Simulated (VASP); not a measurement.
# HfN (Fm-3m) in VASP: notebook

The runs below take HfN through single point, with PBE.

Program: VASP 6.6.1. These are calculated values, not measurements. Logs are shortened: lines on timing, memory, paths and dates and some standing lists are left out, and cuts for length are marked.

### 1 The cell of the first run

Symmetry: Fm-3m, No. 225, cubic system. Conventional cell: a = 4.520 Å, b = 4.520 Å, c = 4.520 Å, α = 90.00°, β = 90.00°, γ = 90.00°. Hf (site symmetry m-3m) has 6 N at 2.26 Å within 3.0 Å. Within 3.0 Å of N (site symmetry m-3m) lie 6 Hf at 2.26 Å.

### 2 Single point, PBE

File INCAR:

```
SYSTEM = HfN
  PREC = Accurate
  ENCUT = 600
  EDIFF = 1E-6
  ISMEAR = 1
  SIGMA = 0.1
  LREAL = .False.
  LASPH = .True.
  NELM = 120
  ALGO = Normal
  ISIF = 2
  LWAVE = .False.
  LCHARG = .False.
  GGA = PE
  NBANDS = 14
  GGA_COMPAT = .False.
```

File KPOINTS:

```
regular mesh
0
Gamma
  13 13 13
  0 0 0
```

File POSCAR:

```
HfN
1.0
    0.0000000000      2.2598734814      2.2598734814
    2.2598734814      0.0000000000      2.2598734814
    2.2598734814      2.2598734814      0.0000000000
Hf N
1 1
Direct
    0.0000000000      0.0000000000      0.0000000000
    0.5000000000      0.5000000000      0.5000000000
```

Potentials or basis: VASP PAW PBE potentials, release 64 (Hf_pv, N).

Launch:

```bash
cat potpaw_PBE.64/Hf_pv/POTCAR potpaw_PBE.64/N/POTCAR > POTCAR
mpirun -np 1 vasp_std > vasp.out
```

OUTCAR:

```text
SYSTEM = HfN
   PREC = Accurate
   ENCUT = 600
   EDIFF = 1E-6
   ISMEAR = 1
   LREAL = .False.
   LASPH = .True.
   NELM = 120
   ISIF = 2
   GGA = PE

 ion  position               nearest neighbor table
   1  0.000  0.000  0.000-   2 2.26   2 2.26   2 2.26   2 2.26   2 2.26   2 2.26
   2  0.500  0.500  0.500-   1 2.26   1 2.26   1 2.26   1 2.26   1 2.26   1 2.26

  LATTYP: Found a face centered cubic cell.
 ALAT       =     4.5197469628

  Lattice vectors:

 A1 = (   0.0000000000,   2.2598734814,   2.2598734814)
 A2 = (   2.2598734814,   0.0000000000,   2.2598734814)
 A3 = (   2.2598734814,   2.2598734814,   0.0000000000)

Analysis of symmetry for initial positions (statically):
=====================================================================
 Subroutine PRICEL returns:
 Original cell was already a primitive cell.

 Routine SETGRP: Setting up the symmetry group for a
 face centered cubic supercell.

 Subroutine GETGRP returns: Found 48 space group operations
 (whereof 48 operations were pure point group operations)
 out of a pool of 48 trial point group operations.

The static configuration has the point symmetry O_h .

Analysis of symmetry for dynamics (positions and initial velocities):
=====================================================================
 Subroutine PRICEL returns:
 Original cell was already a primitive cell.

 Routine SETGRP: Setting up the symmetry group for a
 face centered cubic supercell.

 Subroutine GETGRP returns: Found 48 space group operations
 (whereof 48 operations were pure point group operations)
 out of a pool of 48 trial point group operations.

The dynamic configuration has the point symmetry O_h .

 Subroutine INISYM returns: Found 48 space group operations
 (whereof 48 operations are pure point group operations),
 and found     1 'primitive' translations

----------------------------------------------------------------------------------------

                                     Primitive cell

  volume of cell :      23.0825

  direct lattice vectors                    reciprocal lattice vectors
     0.000000000  2.259873481  2.259873481    -0.221251324  0.221251324  0.221251324
     2.259873481  0.000000000  2.259873481     0.221251324 -0.221251324  0.221251324
     2.259873481  2.259873481  0.000000000     0.221251324  0.221251324 -0.221251324

  length of vectors
     3.195943727  3.195943727  3.195943727     0.383218535  0.383218535  0.383218535

  position of ions in fractional coordinates (direct lattice)
     0.000000000  0.000000000  0.000000000
     0.500000000  0.500000000  0.500000000

  ion indices of the primitive-cell ions
   primitive index   ion index
                 1           1
                 2           2

[... 90 lines left out ...]
     AMIX     =   0.40;   BMIX     =  1.00
     AMIX_MAG =   1.60;   BMIX_MAG =  1.00
  volume/ion in A,a.u.               =      11.54        77.88
  Fermi-wavevector in a.u.,A,eV,Ry     =   1.418005  2.679641 27.357758  2.010738
  Thomas-Fermi vector in A             =   2.539176
   LORBIT       =      0    0 simple, 1 ext, 2 COOP (PROOUT), +10 PAW based schemes
   GGA     = PE    functional components
   LHFCALC =     F    Hartree Fock is set to
   AEXX    =    0.0000 exact exchange contribution
   IVDW    =     0    specifies the selected vdW correction
   LEPSILON=     F    determine dielectric tensor
   LRPA    =     F    only Hartree local field effects (RPA)
 non-spin polarized calculation
 Methfessel and Paxton  Order N= 1 SIGMA  =   0.10
  energy-cutoff  :      600.00
  volume of cell :       23.08
 maximum number of plane-waves:       787
 NGX is ok and might be reduce to    28

 number of electron      15.0000002 magnetization

 Free energy of the ion-electron system (eV)
  ---------------------------------------------------
  ext. energy  EPLUGINS =         0.00000000
  ---------------------------------------------------
  free energy    TOTEN  =       -21.75636593 eV

  energy without entropy =      -21.75605898  energy(sigma->0) =      -21.75626361

 E-fermi :   8.4585     XC(G=0): -12.7259

 val. band max:        8.4324861436   @ k =   0.1538   0.0000   0.0000
 cond. band min:       8.4887636346   @ k =  -0.3846   0.3077   0.0000
 fundamental gap:      0.0562774910
 Fermi energy:         8.4585470584

 k-point     1 :       0.0000    0.0000    0.0000
  band No.  band energies     occupation
      1     -22.7807      2.00000
      2     -22.7807      2.00000
      3     -22.7807      2.00000
      4      -9.1288      2.00000
      5       5.3487      2.00000
      6       5.3487      2.00000
      7       5.3487      2.00000
      8       8.0294      2.00000
      9       8.0294      2.00000
     10       8.0294      2.00000
     11      10.1609     -0.00000
     12      10.3418     -0.00000
     13      10.3418     -0.00000
     14      17.9373      0.00000
[... 377 lines left out ...]
      1     -23.6020      2.00000
      2     -22.9678      2.00000
      3     -22.9202      2.00000
      4      -6.9331      2.00000
      5       0.4229      2.00000
      6       2.4669      2.00000
      7       2.8165      2.00000
      8       8.9214     -0.00000
      9      12.1454      0.00000
     10      12.4026      0.00000
     11      14.1140      0.00000
     12      15.3459      0.00000
     13      17.2311      0.00000
     14      19.4696      0.00000

 [... further k-points ...]

------------------------ aborting loop because EDIFF is reached ----------------------------------------

  FORCE on cell =-STRESS in cart. coord.  units (eV):
  Direction    XX          YY          ZZ          XY          YZ          ZX
  --------------------------------------------------------------------------------------
  -------------------------------------------------------------------------------------
  Total        0.3695205      0.3695205      0.3695205      0.0000000     -0.0000000      0.0000000
  in kB       25.6487799     25.6487799     25.6487799      0.0000000     -0.0000000      0.0000000
  external PRESSURE =      25.6487799 kB  Pullay stress =       0.0000000 kB

 VOLUME and BASIS-vectors are now :
 -----------------------------------------------------------------------------
  energy-cutoff  :      600.00
  volume of cell :       23.08
      direct lattice vectors                 reciprocal lattice vectors
     0.000000000  2.259873481  2.259873481    -0.221251324  0.221251324  0.221251324
     2.259873481  0.000000000  2.259873481     0.221251324 -0.221251324  0.221251324
     2.259873481  2.259873481  0.000000000     0.221251324  0.221251324 -0.221251324

 POSITION                                       TOTAL-FORCE (eV/Angst)
 -----------------------------------------------------------------------------------
      0.00000      0.00000      0.00000        -0.000000     -0.000000     -0.000000
      2.25987      2.25987      2.25987         0.000000      0.000000      0.000000
 -----------------------------------------------------------------------------------
    total drift:                                0.000000      0.000000      0.000000

  FREE ENERGIE OF THE ION-ELECTRON SYSTEM (eV)
  ---------------------------------------------------
  free  energy   TOTEN  =       -21.7563659314 eV

  energy  without entropy=      -21.7560589774  energy(sigma->0) =      -21.75626361
```

OSZICAR:

```text
N       E                     dE             d eps       ncg     rms          rms(c)
DAV:   1     0.431276514107E+02    0.43128E+02   -0.84077E+03  2352   0.112E+03
DAV:   2    -0.224662390060E+02   -0.65594E+02   -0.60747E+02  3040   0.259E+02
DAV:   3    -0.247539868939E+02   -0.22877E+01   -0.22639E+01  2760   0.401E+01
DAV:   4    -0.247634594568E+02   -0.94726E-02   -0.94717E-02  2754   0.288E+00
DAV:   5    -0.247635175803E+02   -0.58123E-04   -0.58124E-04  2792   0.207E-01    0.489E+01
DAV:   6    -0.218588479252E+02    0.29047E+01   -0.81923E+00  2684   0.229E+01    0.413E+01
DAV:   7    -0.217832487715E+02    0.75599E-01   -0.47473E-01  2958   0.619E+00    0.266E+01
DAV:   8    -0.217629571536E+02    0.20292E-01   -0.11309E-01  2736   0.300E+00    0.652E+00
DAV:   9    -0.217565131513E+02    0.64440E-02   -0.18347E-02  2706   0.113E+00    0.203E+00
DAV:  10    -0.217563935568E+02    0.11959E-03   -0.11319E-03  3096   0.333E-01    0.402E-01
DAV:  11    -0.217563685279E+02    0.25029E-04   -0.71512E-05  2760   0.850E-02    0.112E-01
DAV:  12    -0.217563662728E+02    0.22551E-05   -0.71980E-06  3146   0.229E-02    0.175E-02
DAV:  13    -0.217563659314E+02    0.34136E-06   -0.24242E-07  1620   0.521E-03
   1 F= -.21756366E+02 E0= -.21756264E+02  d E =-.306954E-03
```

stdout:

```text
POSCAR found type information on POSCAR HfN
 POSCAR found :  2 types and       2 ions
 scaLAPACK will be used
 LDA part: xc-table for (Slater+PW92), standard interpolation
 POSCAR, INCAR and KPOINTS ok, starting setup
 FFT: planning ... GRIDC
 FFT: planning ... GRID_SOFT
 FFT: planning ... GRID
 WAVECAR not read
 entering main loop
```

It took 44 s on 1 thread of Intel Xeon 8481C, shared host; peak memory 0.18 GiB.

Results:

```yaml
Free_energy: -21.7564 eV
Pressure: 2.6 GPa
Band_gap_on_the_k_mesh: zero (an odd number of electrons rules out a gap without spin polarisation)
```

Levels at points of the mesh, in eV from the Fermi level:
```tsv
k point	band 6	band 7	band 8	band 9	band 10	band 11
(0.00, 0.00, 0.00)	-3.11	-3.11	-0.43	-0.43	-0.43	1.70
```

Caveat: spin-orbit coupling is left out, which moves the levels of the heavy elements; an odd number of electrons without spin polarisation forces a metal; a magnetic or distorted state may lie lower.

### 3 Single point, PBE

This run uses another cell than the first one, of 11.35 Å³/atom.

File INCAR:

```
PREC = Accurate ; ENCUT = 600
EDIFF = 1E-6 ; ISMEAR = 1
SIGMA = 0.1 ; LREAL = False
LASPH = True ; NELM = 120
ALGO = Normal ; ISIF = 2
LWAVE = False ; LCHARG = False
GGA = PE ; NBANDS = 14
GGA_COMPAT = False
```

File KPOINTS:

```
regular mesh
0
Gamma
  13 13 13
```

File POSCAR:

```
HfN
1.0
    0.0000000000      2.2472201763      2.2472201763
    2.2472201763      0.0000000000      2.2472201763
    2.2472201763      2.2472201763      0.0000000000
Hf N
1 1
Direct
    0.0000000000      0.0000000000      0.0000000000
    0.5000000000      0.5000000000      0.5000000000
```

Potentials or basis: VASP PAW PBE potentials, release 64 (Hf_pv, N).

Launch:

```bash
cat potpaw_PBE.64/Hf_pv/POTCAR potpaw_PBE.64/N/POTCAR > POTCAR
mpirun -np 1 vasp_std > vasp.out
```

Wall time 27 s (1 thread of Intel Xeon 8481C, shared host); peak memory 0.18 GiB.

It converged, with:

- Free energy: -21.7438 eV
- Pressure: 7.5 GPa
- Band gap on the k mesh: zero (an odd number of electrons rules out a gap without spin polarisation)

Levels at points of the mesh, in eV from the Fermi level:
| k point | band 4 | band 5 | band 6 | band 7 | band 8 | band 9 | band 10 | band 11 | band 12 | band 13 |
| --- | --- | --- | --- | --- | --- | --- | --- | --- | --- | --- |
| (0.00, 0.00, 0.00) | -17.69 | -3.13 | -3.13 | -3.13 | -0.44 | -0.44 | -0.44 | 1.86 | 1.92 | 1.92 |

Caveat: the cell stands under pressure; spin-orbit coupling is left out, which moves the levels of the heavy elements; an odd number of electrons without spin polarisation forces a metal; a magnetic or distorted state may lie lower.

The gap in the log of VASP goes by the Fermi energy; the results here count the filled bands.